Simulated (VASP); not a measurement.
# Al36N (a cell with a defect) in VASP: further runs

Runs on Al36N (a cell with a defect). Level: PBE. Tasks: single point.

Program: VASP 6.6.1. These are calculated values, not measurements. Logs are shortened: lines on timing, memory, paths and dates and some standing lists are left out, and cuts for length are marked.

**1. The cell of the first run**

The cell holds a defect, 37 atoms: a = 8.568 Å, b = 8.568 Å, c = 11.424 Å, α = 60.00°, β = 60.00°, γ = 60.00°.

**2. Single point, PBE**

Contents of INCAR:

```
SYSTEM = Al36N
ALGO = Normal ; EDIFF = 1E-6
ENCUT = 520 ; GGA = PE
GGA_COMPAT = .False. ; ISIF = 2
ISMEAR = 1 ; LASPH = .True.
LCHARG = .False. ; LREAL = Auto
LWAVE = .False. ; NBANDS = 80
NELM = 120 ; PREC = Accurate
SIGMA = 0.1
```

Contents of KPOINTS:

```
k-points
0
Gamma
  1 1 1
  0 0 0
```

Contents of POSCAR:

```
Al36N
1.0
    0.0000000000      6.0583944000      6.0583944000
    6.0583944000      0.0000000000      6.0583944000
    8.0778592000      8.0778592000      0.0000000000
Al N
36 1
Direct
    0.0049358787     -0.0012183921     -0.0042107072
    0.0015518963      0.0082828876      0.2416847028
   -0.0001601084     -0.0013061216      0.4978002092
   -0.0011492319     -0.0018060066      0.7557999402
    0.0012750078      0.3413505895     -0.0069796339
    0.0074526346      0.3318984977      0.2449571045
    0.0024992595      0.3255102540      0.5001940985
   -0.0021613812      0.3303130116      0.7554233552
    0.0062872269      0.6715129837     -0.0064360493
   -0.0023377481      0.6663293496      0.2444036162
   -0.0335690426      0.6549179928      0.5177850216
    0.0049701287      0.6683478712      0.7540531283
    0.3419368835      0.0024041848     -0.0029326458
    0.3490530428      0.0084583467      0.2394655505
    0.3349139006      0.0057854437      0.4947459966
    0.3369521469     -0.0024047626      0.7538232407
    0.3467341116      0.3396016938     -0.0074649729
    0.3385742764      0.3326661103      0.2486210084
    0.3268722485      0.3477335513      0.4967093262
    0.3331436296      0.3324596200      0.7547201986
    0.3317635610      0.6683504296     -0.0012548498
    0.3497264061      0.6787743135      0.2246474536
    0.3344074133      0.6748515745      0.5008083082
    0.3338490970      0.6632243190      0.7557478224
    0.6726603174      0.0080688870     -0.0059143764
    0.6720541337      0.0053477865      0.2462773800
    0.6655949141      0.0019722222      0.5015599306
    0.6616569895     -0.0005602144      0.7564728288
    0.6745549613      0.3382156830     -0.0044698724
    0.6746255245      0.3350781356      0.2451393929
    0.6635573280      0.3296058111      0.5030512292
    0.6687372483      0.3346972591      0.7512088104
    0.6762861130      0.6681268555     -0.0051664679
    0.6672725863      0.6754881293      0.2456604468
    0.6651778894      0.6685477591      0.4927856381
    0.6639443942      0.6646860099      0.7592672573
    0.2072620924      0.6675720055      0.4114130264
```

Potentials or basis: VASP PAW PBE potentials, release 64 (Al, N).

On the command line:

```console
> cat potpaw_PBE.64/Al/POTCAR potpaw_PBE.64/N/POTCAR > POTCAR
> mpirun -np 1 vasp_gam > vasp.out
```

OUTCAR:

```text
SYSTEM = Al36N
   EDIFF = 1E-6
   ENCUT = 520
   GGA = PE
   ISIF = 2
   ISMEAR = 1
   LASPH = .True.
   LREAL = Auto
   NELM = 120
   PREC = Accurate

 ion  position               nearest neighbor table
   1  0.005  0.999  0.996-   4 2.77   8 2.79  16 2.81   9 2.81  21 2.82  25 2.82   2 2.84  10 2.85
                            26 2.86  29 2.87   5 2.90  13 2.91
   2  0.002  0.008  0.242-  30 2.80  26 2.81   6 2.82   1 2.84   5 2.85  13 2.86   3 2.88  22 2.91
                            27 2.92  10 2.93  14 2.97  11 3.10
   3  1.000  0.999  0.498-  23 2.82   7 2.83  27 2.83  31 2.86   6 2.87   2 2.88  12 2.88  15 2.88
                            28 2.93   4 2.94  14 2.97  11 2.99
   4  0.999  0.998  0.756-   9 2.76  25 2.76   1 2.77  12 2.81   8 2.84  32 2.86   7 2.86  24 2.87
                            28 2.88  16 2.88  15 2.93   3 2.94
   5  0.001  0.341  0.993-  12 2.77   8 2.78  20 2.78  33 2.79  29 2.80  30 2.84   2 2.85   9 2.85
                             6 2.86   1 2.90  13 2.91  17 2.95
   6  0.007  0.332  0.245-   2 2.82  10 2.82  30 2.84  14 2.85  18 2.86   5 2.86   7 2.87   3 2.87
                             9 2.89  17 2.90  34 2.93  31 2.95
   7  0.002  0.326  0.500-  11 2.78  15 2.79   3 2.83  19 2.86   4 2.86  32 2.86   6 2.87  31 2.87
                            18 2.88  35 2.92   8 2.92  10 2.92
   8  0.998  0.330  0.755-  29 2.76  11 2.76   5 2.78   1 2.79  32 2.83   4 2.84  36 2.86  20 2.88
                            16 2.88  19 2.89   7 2.92  12 2.92
   9  0.006  0.672  0.994-  12 2.76   4 2.76  24 2.76  21 2.81  10 2.81   1 2.81  33 2.83   5 2.85
[... 40 lines left out ...]
                            26 2.86   1 2.87  21 2.88  18 2.89
  30  0.675  0.335  0.245-   2 2.80  26 2.83   6 2.84  29 2.84   5 2.84  33 2.86  18 2.87  22 2.87
                            31 2.88  34 2.89  27 2.89  19 2.93
  31  0.664  0.330  0.503-  27 2.81  19 2.85  20 2.85  35 2.85   3 2.86  28 2.86   7 2.87  30 2.88
                            32 2.88  23 2.89   6 2.95  34 2.95
  32  0.669  0.335  0.751-  17 2.76  25 2.79   8 2.83  29 2.83  24 2.84  36 2.85   4 2.86   7 2.86
                            20 2.87  28 2.87  31 2.88  35 2.91
  33  0.676  0.668  0.995-  22 2.71  36 2.76  28 2.78  12 2.78   5 2.79  29 2.83   9 2.83  30 2.86
                            34 2.86  13 2.86  25 2.89  21 2.93
  34  0.667  0.675  0.246-  35 2.79  10 2.79  14 2.79  22 2.83  26 2.85  33 2.86  25 2.86  23 2.88
                            30 2.89   9 2.89   6 2.93  31 2.95
  35  0.665  0.669  0.493-  11 2.68  23 2.76  34 2.79  10 2.84  26 2.85  31 2.85  15 2.86  32 2.91
                            27 2.91   7 2.92  24 2.92  36 3.02
  36  0.664  0.665  0.759-  11 2.68  29 2.75  33 2.76  21 2.79  16 2.83  28 2.84  32 2.85  24 2.85
                             8 2.86  12 2.91  27 2.92  35 3.02
  37  0.207  0.668  0.411-  11 1.82  22 1.83  23 1.86  19 2.24

  LATTYP: Found a base centered monoclinic cell.
 ALAT       =    14.8399749405
 B/A-ratio  =     0.5773502692
 C/A-ratio  =     0.7698003589
 COS(beta)  =    -0.5773502692

  Lattice vectors:

 A1 = (   0.0000000000,  -6.0583944000,  -6.0583944000)
 A2 = (  -6.0583944000,   0.0000000000,  -6.0583944000)
 A3 = (   8.0778592000,   8.0778592000,   0.0000000000)

Analysis of symmetry for initial positions (statically):
[... 189 lines left out ...]
   IMIX   =      4    mixing-type and parameters
     AMIX     =   0.40;   BMIX     =  1.00
     AMIX_MAG =   1.60;   BMIX_MAG =  1.00
  volume/ion in A,a.u.               =      16.03       108.15
  Fermi-wavevector in a.u.,A,eV,Ry     =   0.942079  1.780271 12.075338  0.887512
  Thomas-Fermi vector in A             =   2.069653
   LORBIT       =      0    0 simple, 1 ext, 2 COOP (PROOUT), +10 PAW based schemes
   GGA     = PE    functional components
   LHFCALC =     F    Hartree Fock is set to
   AEXX    =    0.0000 exact exchange contribution
   IVDW    =     0    specifies the selected vdW correction
   LEPSILON=     F    determine dielectric tensor
   LRPA    =     F    only Hartree local field effects (RPA)
 non-spin polarized calculation
 Methfessel and Paxton  Order N= 1 SIGMA  =   0.10
  energy-cutoff  :      520.00
  volume of cell :      592.98
 maximum number of plane-waves:      7995
 NGX is ok and might be reduce to    64

 number of electron     113.0000000 magnetization

 Free energy of the ion-electron system (eV)
  ---------------------------------------------------
  ext. energy  EPLUGINS =         0.00000000
  ---------------------------------------------------
  free energy    TOTEN  =      -140.12162707 eV

  energy without entropy =     -140.09348825  energy(sigma->0) =     -140.11224746

 E-fermi :   8.1396     XC(G=0): -10.2558

 val. band max:        8.1395690073   @ k =   0.0000   0.0000   0.0000
 cond. band min:       8.4417313089   @ k =   0.0000   0.0000   0.0000
 fundamental gap:      0.3021623016
 Fermi energy:         8.1395761466

 k-point     1 :       0.0000    0.0000    0.0000
  band No.  band energies     occupation
      1      -7.6255      2.00000
      2      -2.9152      2.00000
      3      -1.4305      2.00000
      4      -1.2392      2.00000
      5      -0.5286      2.00000
      6      -0.3489      2.00000
[... 60 lines left out ...]
     67       9.2141     -0.00000
     68       9.3128     -0.00000
 [bands above 68 left out]

------------------------ aborting loop because EDIFF is reached ----------------------------------------

  FORCE on cell =-STRESS in cart. coord.  units (eV):
  Direction    XX          YY          ZZ          XY          YZ          ZX
  --------------------------------------------------------------------------------------
  -------------------------------------------------------------------------------------
  Total        8.8848600      7.0680153     -1.1765232    -28.8621153     32.3115157     32.4318028
  in kB       24.0060004     19.0970684     -3.1788478    -77.9825406     87.3024745     87.6274783
  external PRESSURE =      13.3080737 kB  Pullay stress =       0.0000000 kB

 VOLUME and BASIS-vectors are now :
 -----------------------------------------------------------------------------
  energy-cutoff  :      520.00
  volume of cell :      592.98
      direct lattice vectors                 reciprocal lattice vectors
     0.000000000  6.058394400  6.058394400    -0.082530117  0.082530117  0.082530117
     6.058394400  0.000000000  6.058394400     0.082530117 -0.082530117  0.082530117
     8.077859200  8.077859200  0.000000000     0.061897588  0.061897588 -0.061897588

 POSITION                                       TOTAL-FORCE (eV/Angst)
 -----------------------------------------------------------------------------------
     14.09486      8.07375      6.08092         0.042864     -0.059583      0.010070
      2.00248      1.96170      0.05958         0.033910     -0.047114     -0.067555
     10.07164     10.07858     12.10791         0.184893     -0.009815      0.050688
     12.15270     12.15668     12.09888         0.031944     -0.005406     -0.026632
     10.08952      8.02920      2.07576        -0.021744     -0.091448     -0.019516
      3.98950      2.02388      2.05592         0.051272     -0.108136      0.020581
[... 29 lines left out ...]
     10.16018     10.15569      8.04937         0.049697     -0.007217     -0.030167
      7.36775      4.57901      5.30009        -0.939937      1.351520     -0.547378
 -----------------------------------------------------------------------------------
    total drift:                                0.005612      0.004223     -0.010774

  FREE ENERGIE OF THE ION-ELECTRON SYSTEM (eV)
  ---------------------------------------------------
  free  energy   TOTEN  =      -140.1216270677 eV

  energy  without entropy=     -140.0934882503  energy(sigma->0) =     -140.11224746
```

stdout:

```text
POSCAR found type information on POSCAR AlN
 POSCAR found :  2 types and      37 ions
 scaLAPACK will be used
 LDA part: xc-table for (Slater+PW92), standard interpolation
 POSCAR, INCAR and KPOINTS ok, starting setup
 FFT: planning ... GRIDC
 FFT: planning ... GRID_SOFT
 FFT: planning ... GRID
 WAVECAR not read
 entering main loop
```

It took 2.4 min on 1 thread of Intel Xeon 8481C, shared host; peak memory 0.7 GiB.

What came out:

```
Free energy            : -140.1216 eV
Pressure               : 1.3 GPa
Largest force          : 1.735 eV/Å
Band gap on the k mesh : zero (an odd number of electrons rules out a gap without spin polarisation)
```

Forces on the atoms (eV/Å):
```
Al   0.043 -0.060  0.010
Al   0.034 -0.047 -0.068
Al   0.185 -0.010  0.051
Al   0.032 -0.005 -0.027
Al  -0.022 -0.091 -0.020
Al   0.051 -0.108  0.021
Al   0.115  0.000 -0.015
Al  -0.006 -0.074 -0.035
Al   0.022 -0.024 -0.048
Al   0.075 -0.018  0.085
Al   0.142 -0.170  0.072
Al   0.057  0.024 -0.043
Al  -0.010  0.000 -0.034
Al  -0.004  0.014 -0.061
Al   0.088 -0.021  0.053
Al  -0.031 -0.027  0.000
Al   0.006 -0.019 -0.004
Al  -0.024 -0.055 -0.015
Al   0.131 -0.246  0.158
Al   0.061 -0.084  0.033
Al   0.005  0.017 -0.037
Al  -0.162 -0.193  0.150
Al   0.184  0.175  0.173
Al   0.031 -0.018 -0.023
Al   0.012 -0.038 -0.074
Al  -0.024 -0.048  0.061
Al  -0.023 -0.022  0.087
Al   0.019 -0.032 -0.020
Al  -0.039 -0.069  0.058
Al  -0.024 -0.010 -0.016
Al   0.030 -0.030  0.004
Al   0.011 -0.045 -0.025
Al  -0.001 -0.039  0.008
Al  -0.021  0.027  0.064
Al  -0.052  0.002  0.053
Al   0.050 -0.007 -0.030
N   -0.940  1.352 -0.547
```

Levels at points of the mesh, in eV from the Fermi level:
| k point | band 54 | band 55 | band 56 | band 57 | band 58 | band 59 |
| --- | --- | --- | --- | --- | --- | --- |
| (0.00, 0.00, 0.00) | -0.78 | -0.40 | -0.32 | 0.00 | 0.30 | 0.36 |

Caveat: the k points lie up to 0.90 Å⁻¹ apart, too coarse for converged energies and pressures of a metal.

[end of part 1 of 2]

The gap in the log of VASP goes by the Fermi energy; the results here count the filled bands.